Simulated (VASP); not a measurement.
Here is a VASP 6.6.1 calculation.

The input INCAR:

```
PREC     = Accurate       # precision mode
ENCUT    = 500            # plane-wave cutoff, eV
EDIFF    = 1E-6           # SCF threshold, eV
ISMEAR   = 0              # smearing method
SIGMA    = 0.1            # smearing width, eV
LREAL    = False          # projectors in reciprocal space
LASPH    = True           # aspherical terms in the spheres
NELM     = 120            # most SCF steps
ALGO     = Normal         # electronic algorithm
ISIF     = 2              # what is computed and relaxed
LWAVE    = False          # write WAVECAR
LCHARG   = True           # write CHGCAR
GGA      = PS             # functional
IVDW     = 12             # dispersion correction
LELF     = True           # ELF
LVHAR    = True         
NBANDS   = 13             # bands
GGA_COMPAT= False
```

The input KPOINTS:

```
regular mesh
0
Gamma
  16 16 16
```

The input POSCAR:

```
Sn
1.0
   -1.4884020097      1.4884020097      1.4884020097
    1.4884020097     -1.4884020097      1.4884020097
    1.4884020097      1.4884020097     -1.4884020097
Sn
1
Direct
    0.0000000000      0.0000000000      0.0000000000
```

Potentials or basis: VASP PAW PBE potentials, release 64 (Sn_d).

Launch:

```sh
$ cat potpaw_PBE.64/Sn_d/POTCAR > POTCAR
$ mpirun -np 1 vasp_std > vasp.out
```

Problem. What does it give for the dispersion energy per atom?

Solution. -0.815 eV.

Problem. Estimate the band gap on the k mesh.

Solution. Zero (bands 7 and 8 overlap by 17.18 eV).

Problem. Estimate the pressure.

Solution. 190.5 GPa.

Caveat: the cell stands under pressure; the PAW data sets were made with another functional, which shifts forces and pressure a little; spin-orbit coupling is left out, which moves the levels of the heavy elements.

Cost: the PBEsol+D3(BJ) single point behind this took 15 s of wall time on one MPI rank of Intel Xeon 8481C. The host was shared with other jobs, which can slow a run.
